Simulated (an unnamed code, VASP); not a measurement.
# One calculation of HfB3, two programs

```xyz
4
Lattice="3.3920 0.0000 0.0000 0.0000 3.3920 0.0000 0.0000 0.0000 3.3920" Properties=species:S:1:pos:R:3 pbc="T T T"
Hf    0.0000    0.0000    0.0000
B     1.6960    1.6960    0.0000
B     1.6960    0.0000    1.6960
B     0.0000    1.6960    1.6960
```

Alike in both runs: task electric field gradients; functional PBE; k mesh 12 × 12 × 12; occupations fermi-dirac, width 0.15 eV; no spin polarisation.

```csv
,VASP,unnamed code
version,VASP 6.6.1,unnamed code
potentials or method,"VASP PAW PBE potentials, release 64 (Hf_pv, B)","scalar-relativistic, plane waves, PAW"
plane-wave cutoff (eV),520,420
valence electrons in the cell,19,35
```

```tsv
	VASP	unnamed code	unnamed code less VASP
gap on the k mesh at the Fermi level (eV)	none	none	-
pressure (GPa)	0.9	0.0	-0.89
size of Vzz on the site where it differs most (V/Å²)	15.5	13.7	-1.73
```

A gap of «none» marks a metal or a gap that the smearing closes. VASP's potentials hold 19 valence electrons a cell and the unnamed code's 35, so a difference there can come from the potentials and not from the codes.

Neither program's run includes spin-orbit coupling.
